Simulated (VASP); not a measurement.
Crystal: CdSnO2.

```
CELL_PARAMETERS angstrom
3.70061 0.00000 0.00000
-1.85030 3.20482 0.00000
0.00000 0.00000 6.46079
ATOMIC_POSITIONS crystal
Cd 0.33333 0.66667 0.00000
Sn 0.33333 0.66667 0.50000
O 0.00000 0.00000 0.68544
O 0.00000 0.00000 0.31456
```

The cell was generated, and may not be a known phase.

| Property | Result |
| --- | --- |
| Program | VASP 6.6.1 |
| Task | relaxation of cell and atoms |
| Functional | PBE |
| Potentials or basis | VASP PAW PBE potentials, release 64 (Cd, Sn_d, O) |
| Cutoff | 600 eV |
| k mesh | 4 × 4 × 2 |
| Occupations | gaussian, width 0.15 eV |
| Spin | no spin polarisation |

At the start: pressure -9.3 GPa; volume 19.16 Å³/atom.

Question: Where does the relaxation end?

Answer: Over 21 steps the energy falls by 373.9 meV/atom and the volume is 17.04 Å³/atom (-11.0 %); space group P-6m2 (No. 187, to 0.1 Å) before and after.

The path:
| step | energy change (eV) | largest force (eV/Å) | pressure (GPa) | volume (Å³) |
| --- | --- | --- | --- | --- |
| 1 | 0.0000 | 0.9040 | -9.32 | 76.62 |
| 2 | -0.9033 | 0.4386 | -2.69 | 64.75 |
| 3 | -1.0235 | 0.2080 | 3.07 | 60.32 |
| 4 | -1.0241 | 0.1936 | 3.66 | 59.95 |
| 5 | -1.1066 | 0.6247 | -0.25 | 61.49 |
| 6 | -1.1078 | 0.5412 | 0.14 | 61.32 |
| 7 | -1.1422 | 0.6166 | -0.01 | 61.66 |
| 8 | -1.2468 | 0.4626 | 0.17 | 62.64 |
| 9 | -1.3970 | 0.4648 | 3.31 | 64.42 |
| 10 | 0.1487 | 7.8544 | 22.64 | 67.30 |
| 11 | -1.3370 | 1.3903 | 5.46 | 64.58 |
| 12 | -1.3426 | 1.2737 | 5.18 | 64.50 |
| 13 | -1.4237 | 0.6218 | 2.74 | 65.54 |
| 14 | -1.4670 | 0.3217 | -0.85 | 67.31 |
| 15 | -1.4675 | 0.2413 | -0.54 | 67.14 |
| 16 | -1.4724 | 0.2427 | -0.29 | 67.05 |
| 17 | -1.4815 | 0.2443 | 0.49 | 66.77 |
| 18 | -1.4719 | 0.2434 | 2.25 | 66.18 |
| 19 | -1.4827 | 0.2417 | 0.90 | 66.63 |
| 20 | -1.4878 | 0.1776 | 0.73 | 67.01 |
| 21 | -1.4957 | 0.0173 | 0.26 | 68.16 |

Final structure:
```yaml
crystal:
  lattice:
    - [3.12865, 0.00000, 0.00000]
    - [-1.56432, 2.70949, 0.00000]
    - [0.00000, 0.00000, 8.04104]
  atoms:
    - { symbol: Cd, position: [0.33333, 0.66667, 0.00000] }
    - { symbol: Sn, position: [0.33333, 0.66667, 0.50000] }
    - { symbol: O, position: [0.00000, 0.00000, 0.65414] }
    - { symbol: O, position: [0.00000, 0.00000, 0.34586] }
```

Caveat: the k points lie up to 0.58 Å⁻¹ apart in the final cell, too coarse for converged energies and pressures of a metal; a cell axis changed by over 15 % at a fixed basis, so the end point is rough.

Cost: the PBE cell relaxation behind this (4 atoms in its input) took 7.8 min of wall time on one MPI rank of Intel Xeon 8481C. The command was `mpirun -np 1 vasp_std > vasp.out`. The host was shared, so the time is rough.
